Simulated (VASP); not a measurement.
# CsI (Fm-3m) in VASP: further runs

The runs below take CsI through single point, with PBE.

Everything below comes from runs of VASP 6.6.1. Logs are shortened: lines on timing, memory, paths and dates and some standing lists are left out, and cuts for length are marked.

**1. The cell of the first run**

Symmetry: Fm-3m, No. 225, cubic system. The conventional cell has a = 7.810 Å, b = 7.810 Å, c = 7.810 Å, α = 90.00°, β = 90.00°, γ = 90.00°. Cs (site symmetry m-3m) has 6 I at 3.91 Å within 5.1 Å. Within 5.1 Å of I (site symmetry m-3m) lie 6 Cs at 3.91 Å.

**2. Single point, PBE**

Input file INCAR:

```
SYSTEM = CsI
  ALGO = Normal
  EDIFF = 1E-6
  ENCUT = 500
  GGA = PE
  GGA_COMPAT = .False.
  ISIF = 2
  ISMEAR = 0
  LASPH = .True.
  LCHARG = .False.
  LREAL = .False.
  LWAVE = .False.
  NBANDS = 15
  NELM = 120
  PREC = Accurate
  SIGMA = 0.1
```

Input file KPOINTS:

```
k-points
0
Gamma
  4 4 4
  0 0 0
```

Input file POSCAR:

```
CsI
1.0
    0.0000000000      3.9050812700      3.9050812700
    3.9050812700      0.0000000000      3.9050812700
    3.9050812700      3.9050812700      0.0000000000
Cs I
1 1
Direct
    0.0000000000      0.0000000000      0.0000000000
    0.5000000000      0.5000000000      0.5000000000
```

Potentials or basis: VASP PAW PBE potentials, release 64 (Cs_sv, I).

The run is started by

```bash
$ cat potpaw_PBE.64/Cs_sv/POTCAR potpaw_PBE.64/I/POTCAR > POTCAR
$ mpirun -np 1 vasp_std > vasp.out
```

OUTCAR:

```text
SYSTEM = CsI
   EDIFF = 1E-6
   ENCUT = 500
   GGA = PE
   ISIF = 2
   ISMEAR = 0
   LASPH = .True.
   LREAL = .False.
   NELM = 120
   PREC = Accurate

 ion  position               nearest neighbor table
   1  0.000  0.000  0.000-
   2  0.500  0.500  0.500-

  LATTYP: Found a face centered cubic cell.
 ALAT       =     7.8101625400

  Lattice vectors:

 A1 = (   0.0000000000,   3.9050812700,   3.9050812700)
 A2 = (   3.9050812700,   0.0000000000,   3.9050812700)
 A3 = (   3.9050812700,   3.9050812700,   0.0000000000)

Analysis of symmetry for initial positions (statically):
=====================================================================
 Subroutine PRICEL returns:
 Original cell was already a primitive cell.

 Routine SETGRP: Setting up the symmetry group for a
 face centered cubic supercell.

 Subroutine GETGRP returns: Found 48 space group operations
 (whereof 48 operations were pure point group operations)
 out of a pool of 48 trial point group operations.

The static configuration has the point symmetry O_h .

Analysis of symmetry for dynamics (positions and initial velocities):
=====================================================================
 Subroutine PRICEL returns:
 Original cell was already a primitive cell.

 Routine SETGRP: Setting up the symmetry group for a
 face centered cubic supercell.

 Subroutine GETGRP returns: Found 48 space group operations
 (whereof 48 operations were pure point group operations)
 out of a pool of 48 trial point group operations.

The dynamic configuration has the point symmetry O_h .

 Subroutine INISYM returns: Found 48 space group operations
 (whereof 48 operations are pure point group operations),
 and found     1 'primitive' translations

----------------------------------------------------------------------------------------

                                     Primitive cell

  volume of cell :     119.1023

  direct lattice vectors                    reciprocal lattice vectors
     0.000000000  3.905081270  3.905081270    -0.128038308  0.128038308  0.128038308
     3.905081270  0.000000000  3.905081270     0.128038308 -0.128038308  0.128038308
     3.905081270  3.905081270  0.000000000     0.128038308  0.128038308 -0.128038308

  length of vectors
     5.522618894  5.522618894  5.522618894     0.221768855  0.221768855  0.221768855

  position of ions in fractional coordinates (direct lattice)
     0.000000000  0.000000000  0.000000000
     0.500000000  0.500000000  0.500000000

  ion indices of the primitive-cell ions
   primitive index   ion index
                 1           1
                 2           2

----------------------------------------------------------------------------------------

 KPOINTS: k-points

Automatic generation of k-mesh.
 Grid dimensions read from file:
 generate k-points for:    4    4    4

 Generating k-lattice:

  Cartesian coordinates                     Fractional coordinates (reciprocal lattice)
    -0.032009577  0.032009577  0.032009577     0.250000000  0.000000000  0.000000000
     0.032009577 -0.032009577  0.032009577     0.000000000  0.250000000  0.000000000
     0.032009577  0.032009577 -0.032009577     0.000000000  0.000000000  0.250000000

  Length of vectors
     0.055442214  0.055442214  0.055442214

  Shift w.r.t. Gamma in fractional coordinates (k-lattice)
     0.000000000  0.000000000  0.000000000

 Subroutine IBZKPT returns following result:
 ===========================================

 Found      8 irreducible k-points:

 Following reciprocal coordinates:
            Coordinates               Weight
  0.000000  0.000000  0.000000      1.000000
  0.250000  0.000000  0.000000      8.000000
  0.500000  0.000000  0.000000      4.000000
  0.250000  0.250000  0.000000      6.000000
  0.500000  0.250000  0.000000     24.000000
 -0.250000  0.250000  0.000000     12.000000
  0.500000  0.500000  0.000000      3.000000
 -0.250000  0.500000  0.250000      6.000000
   k-points           NKPTS =      8   k-points in BZ     NKDIM =      8   number of bands    NBANDS=     15
   number of dos      NEDOS =    301   number of ions     NIONS =      2
   total plane-waves  NPLWV =  64000
   dimension x,y,z NGX =    40 NGY =   40 NGZ =   40
   dimension x,y,z NGXF=    80 NGYF=   80 NGZF=   80
   ions per type =               1   1
   NGX,Y,Z   is equivalent  to a cutoff of  12.04, 12.04, 12.04 a.u.
   NGXF,Y,Z  is equivalent  to a cutoff of  24.08, 24.08, 24.08 a.u.
 SYSTEM =  CsI
   PREC   = accura    normal or accurate (medium, high low for compatibility)
   ISTART =      0    job   : 0-new  1-cont  2-samecut
   ICHARG =      2    charge: 1-file 2-atom 10-const
   ISPIN  =      1    spin polarized calculation?
   LNONCOLLINEAR =      F non collinear calculations
   LSORBIT =      F    spin-orbit coupling
   LASPH  =      T    aspherical Exc in radial PAW
   ENCUT  =  500.0 eV  36.75 Ry    6.06 a.u.  10.07 10.07 10.07*2*pi/ulx,y,z
   NELM   =    120;   NELMIN=  2; NELMDL= -5     # of ELM steps
   EDIFF  = 0.1E-05   stopping-criterion for ELM
   LREAL  =      F    real-space projection
   EDIFFG = 0.1E-04   stopping-criterion for IOM
   NSW    =      0    number of steps for IOM
   IBRION =     -1    ionic relax: 0-MD 1-quasi-New 2-CG
   NFREE  =      0    steps in history (QN), initial steepest desc. (CG)
   ISIF   =      2    stress and relaxation
   ISYM   =      2    0-nonsym 1-usesym 2-fastsym
   POTIM  = 0.5000    time-step for ionic-motion
   TEBEG  =    0.0;   TEEND  =   0.0 temperature during run
   PSTRESS=    0.0 pullay stress
   NELECT =      16.0000    total number of electrons
   NUPDOWN=      -1.0000    fix difference up-down
   EMIN   =  10.00;   EMAX   =-10.00  energy-range for DOS
   EFERMI =   0.00;   METHOD = LEGACY
   ISMEAR =     0;   SIGMA  =   0.10  broadening in eV -4-tet -1-fermi 0-gaus
   EFERMI_NEDOS =   21; number of points for ismear=-14 and -15
   IALGO  =     38    algorithm
   IMIX   =      4    mixing-type and parameters
     AMIX     =   0.40;   BMIX     =  1.00
     AMIX_MAG =   1.60;   BMIX_MAG =  1.00
  volume/ion in A,a.u.               =      59.55       401.87
  Fermi-wavevector in a.u.,A,eV,Ry     =   0.838445  1.584432  9.564767  0.702991
  Thomas-Fermi vector in A             =   1.952501
   LORBIT       =      0    0 simple, 1 ext, 2 COOP (PROOUT), +10 PAW based schemes
   GGA     = PE    functional components
   LHFCALC =     F    Hartree Fock is set to
   AEXX    =    0.0000 exact exchange contribution
   IVDW    =     0    specifies the selected vdW correction
   LEPSILON=     F    determine dielectric tensor
   LRPA    =     F    only Hartree local field effects (RPA)
 non-spin polarized calculation
 Gauss-broadening in eV      SIGMA  =   0.10
  energy-cutoff  :      500.00
  volume of cell :      119.10
 maximum number of plane-waves:      3042
   NGX = 21   NGY = 21   NGZ = 21

 number of electron      15.9999997 magnetization

 Free energy of the ion-electron system (eV)
  ---------------------------------------------------
  ext. energy  EPLUGINS =         0.00000000
  ---------------------------------------------------
  free energy    TOTEN  =        -5.50616968 eV

  energy without entropy =       -5.50616968  energy(sigma->0) =       -5.50616968

 E-fermi :  -0.2480     XC(G=0):  -6.7252

 val. band max:       -0.7529939474   @ k =   0.0000   0.0000   0.0000
 cond. band min:       3.1421856941   @ k =   0.0000   0.0000   0.0000
 fundamental gap:      3.8951796414
 Fermi energy:        -0.2479767001

 k-point     1 :       0.0000    0.0000    0.0000
  band No.  band energies     occupation
      1     -20.7146      2.00000
      2     -10.9407      2.00000
      3      -7.5115      2.00000
      4      -7.5115      2.00000
      5      -7.5115      2.00000
      6      -0.7530      2.00000
      7      -0.7530      2.00000
      8      -0.7530      2.00000
      9       3.1422      0.00000
     10       4.9131      0.00000
     11       4.9131      0.00000
     12       4.9131      0.00000
     13       5.4618      0.00000
     14       5.4618      0.00000
     15       8.0726      0.00000

 k-point     2 :       0.2500    0.0000    0.0000
  band No.  band energies     occupation
      1     -20.7109      2.00000
      2     -10.9601      2.00000
      3      -7.5132      2.00000
      4      -7.5132      2.00000
      5      -7.4906      2.00000
      6      -1.1862      2.00000
      7      -0.9253      2.00000
      8      -0.9253      2.00000
      9       4.1817      0.00000
     10       4.9595      0.00000
     11       5.4758      0.00000
     12       5.4758      0.00000
     13       6.2496      0.00000
     14       6.2496      0.00000
     15       9.0717      0.00000

 k-point     3 :       0.5000    0.0000    0.0000
  band No.  band energies     occupation
      1     -20.7073      2.00000
      2     -10.9793      2.00000
      3      -7.5149      2.00000
      4      -7.5149      2.00000
      5      -7.4699      2.00000
      6      -1.5232      2.00000
      7      -1.0810      2.00000
      8      -1.0810      2.00000
      9       5.1091      0.00000
     10       5.5834      0.00000
     11       6.5922      0.00000
     12       6.5922      0.00000
     13       7.4727      0.00000
     14       7.4727      0.00000
     15       8.0461      0.00000

 k-point     4 :       0.2500    0.2500    0.0000
  band No.  band energies     occupation
      1     -20.7098      2.00000
      2     -10.9464      2.00000
      3      -7.5429      2.00000
      4      -7.5429      2.00000
      5      -7.5082      2.00000
      6      -1.2412      2.00000
      7      -0.8189      2.00000
      8      -0.8189      2.00000
      9       4.1461      0.00000
     10       4.1914      0.00000
     11       5.7930      0.00000
     12       6.0877      0.00000
     13       6.0877      0.00000
     14       7.0264      0.00000
     15       8.8414      0.00000

 k-point     5 :       0.5000    0.2500    0.0000
  band No.  band energies     occupation
      1     -20.7062      2.00000
      2     -10.9453      2.00000
      3      -7.5874      2.00000
      4      -7.5452      2.00000
      5      -7.5285      2.00000
      6      -1.2440      2.00000
      7      -1.0250      2.00000
      8      -0.9674      2.00000
      9       4.4453      0.00000
     10       5.3960      0.00000
     11       6.5173      0.00000
     12       6.6951      0.00000
     13       6.7111      0.00000
     14       7.0384      0.00000
     15       7.7676      0.00000

 k-point     6 :      -0.2500    0.2500    0.0000
  band No.  band energies     occupation
      1     -20.7074      2.00000
      2     -10.9591      2.00000
      3      -7.5823      2.00000
      4      -7.5155      2.00000
      5      -7.4854      2.00000
      6      -1.3688      2.00000
      7      -1.0657      2.00000
      8      -0.9176      2.00000
      9       4.9515      0.00000
     10       5.0369      0.00000
     11       5.9268      0.00000
     12       6.1060      0.00000
     13       6.8466      0.00000
     14       7.7643      0.00000
     15       7.9271      0.00000

 k-point     7 :       0.5000    0.5000    0.0000
  band No.  band energies     occupation
      1     -20.7052      2.00000
      2     -10.9103      2.00000
      3      -7.6691      2.00000
      4      -7.5749      2.00000
      5      -7.5749      2.00000
      6      -1.0479      2.00000
      7      -0.8507      2.00000
      8      -0.8507      2.00000
      9       3.7305      0.00000
     10       5.1133      0.00000
     11       6.2231      0.00000
     12       6.5864      0.00000
     13       7.1232      0.00000
     14       7.5550      0.00000
     15       7.5550      0.00000

 k-point     8 :      -0.2500    0.5000    0.2500
  band No.  band energies     occupation
      1     -20.7051      2.00000
      2     -10.9309      2.00000
      3      -7.6220      2.00000
      4      -7.6220      2.00000
      5      -7.4936      2.00000
      6      -1.1713      2.00000
      7      -0.9744      2.00000
      8      -0.9744      2.00000
      9       4.9522      0.00000
     10       4.9522      0.00000
     11       5.9268      0.00000
     12       6.0375      0.00000
     13       7.5802      0.00000
     14       7.8897      0.00000
     15       8.1957      0.00000

------------------------ aborting loop because EDIFF is reached ----------------------------------------

  FORCE on cell =-STRESS in cart. coord.  units (eV):
  Direction    XX          YY          ZZ          XY          YZ          ZX
  --------------------------------------------------------------------------------------
  -------------------------------------------------------------------------------------
  Total        0.1276112      0.1276112      0.1276112     -0.0000000      0.0000000      0.0000000
  in kB        1.7166394      1.7166394      1.7166394     -0.0000000      0.0000000      0.0000000
  external PRESSURE =       1.7166394 kB  Pullay stress =       0.0000000 kB

 VOLUME and BASIS-vectors are now :
 -----------------------------------------------------------------------------
  energy-cutoff  :      500.00
  volume of cell :      119.10
      direct lattice vectors                 reciprocal lattice vectors
     0.000000000  3.905081270  3.905081270    -0.128038308  0.128038308  0.128038308
     3.905081270  0.000000000  3.905081270     0.128038308 -0.128038308  0.128038308
     3.905081270  3.905081270  0.000000000     0.128038308  0.128038308 -0.128038308

 POSITION                                       TOTAL-FORCE (eV/Angst)
 -----------------------------------------------------------------------------------
      0.00000      0.00000      0.00000         0.000000     -0.000000     -0.000000
      3.90508      3.90508      3.90508         0.000000      0.000000      0.000000
 -----------------------------------------------------------------------------------
    total drift:                                0.000000     -0.000000     -0.000000

  FREE ENERGIE OF THE ION-ELECTRON SYSTEM (eV)
  ---------------------------------------------------
  free  energy   TOTEN  =        -5.5061696806 eV

  energy  without entropy=       -5.5061696806  energy(sigma->0) =       -5.50616968
```

It took 15 s on 1 thread of AMD EPYC 7R43 (Zen 3), shared host; peak memory 0.19 GiB.

Results:

| Property | Result |
| --- | --- |
| Free energy | -5.5062 eV |
| Pressure | 0.2 GPa |
| Band gap on the k mesh | 3.90 eV |

Levels at points of the mesh, in eV from the valence-band top:
```csv
k point,band 5,band 6,band 7,band 8,band 9,band 10,band 11,band 12
"(0.00, 0.00, 0.00)",-6.76,0.00,0.00,0.00,3.90,5.67,5.67,5.67
"(0.50, 0.00, 0.00)",-6.72,-0.77,-0.33,-0.33,5.86,6.34,7.35,7.35
"(0.50, 0.50, 0.00)",-6.82,-0.29,-0.10,-0.10,4.48,5.87,6.98,7.34
```

Caveat: spin-orbit coupling is left out, which moves the levels of the heavy elements.

**3. Single point, PBE**

This run uses another cell than the first one, of 60.58 Å³/atom.

Input file INCAR:

```
PREC     = Accurate       # precision mode
ENCUT    = 500            # plane-wave cutoff, eV
EDIFF    = 1E-6           # SCF threshold, eV
ISMEAR   = 0              # smearing method
SIGMA    = 0.02           # smearing width, eV
LREAL    = False          # projectors in reciprocal space
LASPH    = True           # aspherical terms in the spheres
NELM     = 120            # most SCF steps
ALGO     = Normal         # electronic algorithm
ISIF     = 2              # what is computed and relaxed
LWAVE    = False          # write WAVECAR
LCHARG   = True           # write CHGCAR
GGA      = PE             # functional
LELF     = True           # ELF
LVHAR    = True         
NBANDS   = 15             # bands
GGA_COMPAT= False
```

Input file KPOINTS:

```
regular mesh
0
Gamma
  6 6 6
```

Input file POSCAR:

```
CsI
1.0
    0.0000000000      3.9273386338      3.9273386338
    3.9273386338      0.0000000000      3.9273386338
    3.9273386338      3.9273386338      0.0000000000
Cs I
1 1
Direct
    0.0000000000      0.0000000000      0.0000000000
    0.5000000000      0.5000000000      0.5000000000
```

Potentials or basis: VASP PAW PBE potentials, release 64 (Cs_sv, I).

The run is started by

```bash
$ cat potpaw_PBE.64/Cs_sv/POTCAR potpaw_PBE.64/I/POTCAR > POTCAR
$ mpirun -np 1 vasp_std > vasp.out
```

It took 31 s on 1 thread of AMD EPYC 7R43 (Zen 3), shared host; peak memory 0.23 GiB.

It converged, with:

| Property | Result |
| --- | --- |
| Free energy | -5.5076 eV |
| Pressure | 0.0 GPa |
| Band gap on the k mesh | 3.86 eV |

Levels at points of the mesh, in eV from the valence-band top:
```tsv
k point	band 6	band 7	band 8	band 9	band 10	band 11
(0.00, 0.00, 0.00)	0.00	0.00	0.00	3.86	5.67	5.67
(0.50, 0.00, 0.00)	-0.75	-0.31	-0.31	5.83	6.29	7.31
(0.50, 0.50, 0.00)	-0.29	-0.10	-0.10	4.50	5.82	6.95
```

Caveat: spin-orbit coupling is left out, which moves the levels of the heavy elements.
